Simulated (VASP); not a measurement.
Runs of VASP 6.6.1 on LiCl. The structure is that of space group Fm-3m (No. 225), or close to it. The cells are those of the table. 

| task | cell | gap on the mesh (eV) | pressure (GPa) |
| --- | --- | --- | --- |
| relaxation of cell and atoms | relaxed to -1 GPa from a = 3.642 Å, angles 60.0°, 2 atoms | 6.10 | -1.0 |
| relaxation of cell and atoms | relaxed to 9 GPa from a = 3.642 Å, angles 60.0°, 2 atoms | 6.92 | 9.0 |
| single point | a = 3.683 Å, angles 60.0°, 2 atoms | 6.08 | -1.1 |
| single point | a = 3.420 Å, angles 60.0°, 2 atoms | 6.92 | (a) |

Alike in all rows: level PBE; potentials or basis VASP PAW PBE potentials, release 64 (Li_sv, Cl); no spin polarisation; k mesh 8 × 8 × 8; cutoff (eV) 750; smearing gaussian 0.01 eV.

Problem. Estimate the missing entries.

Solution. (a) 8.8.

Caveats: the cell is relaxed towards a set pressure, so the run minimises the enthalpy, not the energy (at least some runs); the cell stands under pressure (at least some runs).

A k mesh can miss the band edges.

Wall-clock times with 2 atoms in the input: PBE single point (2 runs), 7.1 to 12 s each; PBE cell relaxation (2 runs), 27 to 32 s each. They ran on one MPI rank of Intel Xeon 6975P-C (Granite Rapids). Launch command: `mpirun -np 1 vasp_std > vasp.out`. This isn't a like-for-like benchmark. The hosts were shared with other jobs.
